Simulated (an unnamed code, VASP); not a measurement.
**Zr2C3: VASP beside the unnamed code**

The input INCAR:

```
SYSTEM = Zr2C3
PREC = Accurate
ENCUT = 600
EDIFF = 1E-7
ISMEAR = 0
SIGMA = 0.1
LREAL = .False.
LASPH = .True.
NELM = 120
ALGO = Normal
ISIF = 3
LWAVE = .False.
LCHARG = .False.
GGA = PE
IBRION = 2
NSW = 90
EDIFFG = -0.04
GGA_COMPAT = .False.
NELMIN = 4
```

File KPOINTS:

```
Automatic mesh
0
Gamma
  4 4 4
  0 0 0
```

The input POSCAR:

```
Zr2C3
1.0
    3.8310019600      0.0000000000      0.0000000000
    0.0000000000      3.8310019600      0.0000000000
    0.0000000000      0.0000000000      5.4178549300
Zr C
2 3
Direct
    0.5000000000      0.0000000000      0.7500000000
    0.0000000000      0.5000000000      0.2500000000
    0.0000000000      0.0000000000      0.0000000000
    0.5000000000      0.5000000000      0.5000000000
    0.0000000000      0.0000000000      0.5000000000
```

Input for the unnamed code:

```yaml
crystal:
  lattice:
    - [3.83100196, 0.0, 0.0]
    - [0.0, 3.83100196, 0.0]
    - [0.0, 0.0, 5.41785493]
  atoms:
    - { symbol: Zr, position: [0.5, 0.0, 0.75] }
    - { symbol: Zr, position: [0.0, 0.5, 0.25] }
    - { symbol: C, position: [0.0, 0.0, 0.0] }
    - { symbol: C, position: [0.5, 0.5, 0.5] }
    - { symbol: C, position: [0.0, 0.0, 0.5] }
basis:
  ecutwfc: 420
kpoints:
  mp_grid: { grid: [4, 4, 4] }
hamiltonian:
  xc: pbe
scf:
  occupations: { method: gaussian, width: 0.1 }
  lower_state_search: "off"
output:
  forces: true
  stress: true
  eigenvalues: true
relax:
  adjacent_minimum: "off"
  f_tol: 0.04
  max_steps: 70
  cell: { stress_tol: 0.4 }
```

Change from the starting cell: ordered vacancies on the anion sites of fluorite (P-4m2, No. 115).

Alike in both runs: task relaxation of cell and atoms; functional PBE; k mesh 4 × 4 × 4; occupations gaussian, width 0.1 eV; no spin polarisation.

```csv
,VASP,unnamed code
version,VASP 6.6.1,unnamed code
potentials or method,"VASP PAW PBE potentials, release 64 (Zr_sv, C), cutoff 600 eV","scalar-relativistic, plane waves, PAW"
valence electrons in the cell,36,36
```

The unnamed code gave:

| Property | Result |
| --- | --- |
| gap on the k mesh at the Fermi level, each at its own relaxed structure (eV) | none |
| relaxed volume (Å³/atom) | 12.19 |
| relaxed cell length with the largest relative difference (Å) | 3.100 |

Q: Which values does VASP return?

A: gap on the k mesh at the Fermi level, each at its own relaxed structure (eV): none; relaxed volume (Å³/atom): 12.18; relaxed cell length with the largest relative difference (Å): 3.098.

A gap of «none» marks a metal or a gap that the smearing closes.

The k mesh is coarse, so the values compare programs but aren't converged. Noted on VASP's run: the volume moved by over 15 %.

How long it took:

- unnamed code: 121 s of wall time on 1 thread of an Arm Neoverse N1, started by `dft run input.yaml --threads 1 --pin off --max-ram 2560MiB --backend cpu --events-out ev --progress --plain --runs-dir out`.

Each run was timed once on a shared host, so it is rough. The unnamed code's time covers its whole relaxation, of 19 steps. The unnamed code was a development build. These times show the scale of the cost.
